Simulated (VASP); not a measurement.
# InAs (F-43m) in VASP: single point with PBE

Aim: the single point of InAs with PBE.

Everything below comes from runs of VASP 6.6.1. Logs are shortened: lines on timing, memory, paths and dates and some standing lists are left out, and cuts for length are marked.

## 1. The cell of the first run

The structure is cubic, space group F-43m (No. 216). The conventional cell has a = 6.187 Å, b = 6.187 Å, c = 6.187 Å, α = 90.00°, β = 90.00°, γ = 90.00°. Within 3.5 Å of In (site symmetry -43m) lie 4 As at 2.68 Å. As (site symmetry -43m) has 4 In at 2.68 Å within 3.5 Å.

## 2. Single point, PBE

The input, POSCAR:

```
InAs
1.0
    0.0000000000      3.0932871372      3.0932871372
    3.0932871372      0.0000000000      3.0932871372
    3.0932871372      3.0932871372      0.0000000000
In As
1 1
Direct
    0.0000000000      0.0000000000      0.0000000000
    0.2500000000      0.2500000000      0.2500000000
```

The input, INCAR.step1:

```
ALGO = Normal
EDIFF = 1E-6
ENCUT = 400
GGA = PE
GGA_COMPAT = F
ISIF = 2
ISMEAR = 0
LASPH = T
LCHARG = T
LORBIT = 11
LREAL = F
LWAVE = F
NBANDS = 16
NEDOS = 2001
NELM = 120
PREC = Accurate
SIGMA = 0.1
```

The input, KPOINTS.step1:

```
k-points
0
Gamma
  12 12 12
```

The input, INCAR.step2:

```
ALGO = Normal
EDIFF = 1E-6
ENCUT = 400
GGA = PE
GGA_COMPAT = F
ICHARG = 11
ISIF = 2
ISMEAR = -5
LASPH = T
LCHARG = F
LORBIT = 11
LREAL = F
LWAVE = F
NEDOS = 1001
NELM = 120
PREC = Accurate
SIGMA = 0.1
```

The input, KPOINTS.step2:

```
k-points
0
Gamma
  18 18 18
```

Potentials or basis: VASP PAW PBE potentials, release 64 (In_d, As).

Run with:

```console
$ cat potpaw_PBE.64/In_d/POTCAR potpaw_PBE.64/As/POTCAR > POTCAR
$ cp INCAR.step1 INCAR
$ cp KPOINTS.step1 KPOINTS
$ mpirun -np 1 vasp_std > vasp.out
$ cp INCAR.step2 INCAR
$ cp KPOINTS.step2 KPOINTS
$ mpirun -np 1 vasp_std > vasp.out
```

OUTCAR:

```text
EDIFF = 1E-6
   ENCUT = 400
   GGA = PE
   ICHARG = 11
   ISIF = 2
   ISMEAR = -5
   LASPH = T
   LORBIT = 11
   LREAL = F
   NELM = 120
   PREC = Accurate

 ion  position               nearest neighbor table
   1  0.000  0.000  0.000-   2 2.68   2 2.68   2 2.68   2 2.68
   2  0.250  0.250  0.250-   1 2.68   1 2.68   1 2.68   1 2.68

  LATTYP: Found a face centered cubic cell.
 ALAT       =     6.1865742744

  Lattice vectors:

 A1 = (   0.0000000000,   3.0932871372,   3.0932871372)
 A2 = (   3.0932871372,   0.0000000000,   3.0932871372)
 A3 = (   3.0932871372,   3.0932871372,   0.0000000000)

Analysis of symmetry for initial positions (statically):
=====================================================================
 Subroutine PRICEL returns:
 Original cell was already a primitive cell.

 Routine SETGRP: Setting up the symmetry group for a
 face centered cubic supercell.

 Subroutine GETGRP returns: Found 24 space group operations
 (whereof 24 operations were pure point group operations)
 out of a pool of 48 trial point group operations.

The static configuration has the point symmetry T_d .

Analysis of symmetry for dynamics (positions and initial velocities):
=====================================================================
 Subroutine PRICEL returns:
 Original cell was already a primitive cell.

 Routine SETGRP: Setting up the symmetry group for a
 face centered cubic supercell.

 Subroutine GETGRP returns: Found 24 space group operations
 (whereof 24 operations were pure point group operations)
 out of a pool of 48 trial point group operations.

The dynamic configuration has the point symmetry T_d .

 Subroutine INISYM returns: Found 24 space group operations
 (whereof 24 operations are pure point group operations),
 and found     1 'primitive' translations

----------------------------------------------------------------------------------------

                                     Primitive cell

  volume of cell :      59.1958

  direct lattice vectors                    reciprocal lattice vectors
     0.000000000  3.093287137  3.093287137    -0.161640345  0.161640345  0.161640345
     3.093287137  0.000000000  3.093287137     0.161640345 -0.161640345  0.161640345
     3.093287137  3.093287137  0.000000000     0.161640345  0.161640345 -0.161640345

  length of vectors
[... 98 lines left out ...]
   EFERMI =   0.00;   METHOD = LEGACY
   ISMEAR =    -5;   SIGMA  =   0.10  broadening in eV -4-tet -1-fermi 0-gaus
   EFERMI_NEDOS =   21; number of points for ismear=-14 and -15
   IALGO  =     38    algorithm
   IMIX   =      4    mixing-type and parameters
     AMIX     =   0.40;   BMIX     =  1.00
     AMIX_MAG =   1.60;   BMIX_MAG =  1.00
  volume/ion in A,a.u.               =      29.60       199.74
  Fermi-wavevector in a.u.,A,eV,Ry     =   1.100868  2.080340 16.489055  1.211911
  Thomas-Fermi vector in A             =   2.237287
   LORBIT       =     11    0 simple, 1 ext, 2 COOP (PROOUT), +10 PAW based schemes
   GGA     = PE    functional components
   LHFCALC =     F    Hartree Fock is set to
   AEXX    =    0.0000 exact exchange contribution
   IVDW    =     0    specifies the selected vdW correction
   LEPSILON=     F    determine dielectric tensor
   LRPA    =     F    only Hartree local field effects (RPA)
 non-spin polarized calculation
 Fermi weights with tetrahedron method with Bloechl corrections
  energy-cutoff  :      400.00
  volume of cell :       59.20
 maximum number of plane-waves:      1090
 NGX is ok and might be reduce to    30

 number of electron      18.0000004 magnetization

 Free energy of the ion-electron system (eV)
  ---------------------------------------------------
  ext. energy  EPLUGINS =         0.00000000
  ---------------------------------------------------
  free energy    TOTEN  =        -7.71976921 eV

  energy without entropy =       -7.71976921  energy(sigma->0) =       -7.71976921

 E-fermi :   3.8415     XC(G=0):  -8.7961

 val. band max:        3.8407726298   @ k =   0.0000   0.0000   0.0000
 cond. band min:       3.8407729466   @ k =   0.0000   0.0000   0.0000
 fundamental gap:      0.0000003168
 Fermi energy:         3.8414889636

 k-point     1 :       0.0000    0.0000    0.0000
  band No.  band energies     occupation
      1     -10.4266      2.00000
      2     -10.4266      2.00000
      3     -10.4266      2.00000
      4     -10.3252      2.00000
      5     -10.3252      2.00000
      6      -7.6006      2.00000
      7       3.2983      2.00000
      8       3.8408      2.00000
      9       3.8408      2.00000
     10       3.8408      0.00000
     11       7.7141      0.00000
     12       7.7141      0.00000
     13       7.7141      0.00000
[... 354 lines left out ...]
  band No.  band energies     occupation
      1     -10.4744      2.00000
      2     -10.4131      2.00000
      3     -10.4105      2.00000
      4     -10.3262      2.00000
      5     -10.3227      2.00000
      6      -7.0836      2.00000
      7       0.3467      2.00000
      8       3.0244      2.00000
      9       3.4448      2.00000
     10       5.1452      0.00000
     11       8.2621      0.00000
     12       8.2681      0.00000
     13       8.8597      0.00000

 [... further k-points ...]

------------------------ aborting loop because EDIFF is reached ----------------------------------------

  FORCE on cell =-STRESS in cart. coord.  units (eV):
  Direction    XX          YY          ZZ          XY          YZ          ZX
  --------------------------------------------------------------------------------------
  -------------------------------------------------------------------------------------
  Total        0.0116803      0.0116803      0.0116803      0.0000000      0.0000000     -0.0000000
  in kB        0.3161351      0.3161351      0.3161351      0.0000000      0.0000000     -0.0000000
  external PRESSURE =       0.3161351 kB  Pullay stress =       0.0000000 kB

 VOLUME and BASIS-vectors are now :
 -----------------------------------------------------------------------------
  energy-cutoff  :      400.00
  volume of cell :       59.20
      direct lattice vectors                 reciprocal lattice vectors
     0.000000000  3.093287137  3.093287137    -0.161640345  0.161640345  0.161640345
     3.093287137  0.000000000  3.093287137     0.161640345 -0.161640345  0.161640345
     3.093287137  3.093287137  0.000000000     0.161640345  0.161640345 -0.161640345

 POSITION                                       TOTAL-FORCE (eV/Angst)
 -----------------------------------------------------------------------------------
      0.00000      0.00000      0.00000         0.000000      0.000000      0.000000
      1.54664      1.54664      1.54664        -0.000000     -0.000000     -0.000000
 -----------------------------------------------------------------------------------
    total drift:                                0.000000      0.000000      0.000000

  FREE ENERGIE OF THE ION-ELECTRON SYSTEM (eV)
  ---------------------------------------------------
  free  energy   TOTEN  =        -7.7197692106 eV

  energy  without entropy=       -7.7197692106  energy(sigma->0) =       -7.71976921

 total charge

# of ion       s       p       d       tot
------------------------------------------
    1        0.850   0.670   9.880  11.400
    2        1.226   1.526   0.019   2.771
--------------------------------------------------
tot          2.076   2.196   9.899  14.171
```

Wall time 2.2 min (1 thread of Intel Xeon 8481C, shared host); peak memory 0.25 GiB.

Results:

| Quantity | Value |
| --- | --- |
| Valence electrons inside the program's atomic spheres | In 11.40; As 2.77 |

Caveat: spin-orbit coupling is left out, which moves the levels of the heavy elements.
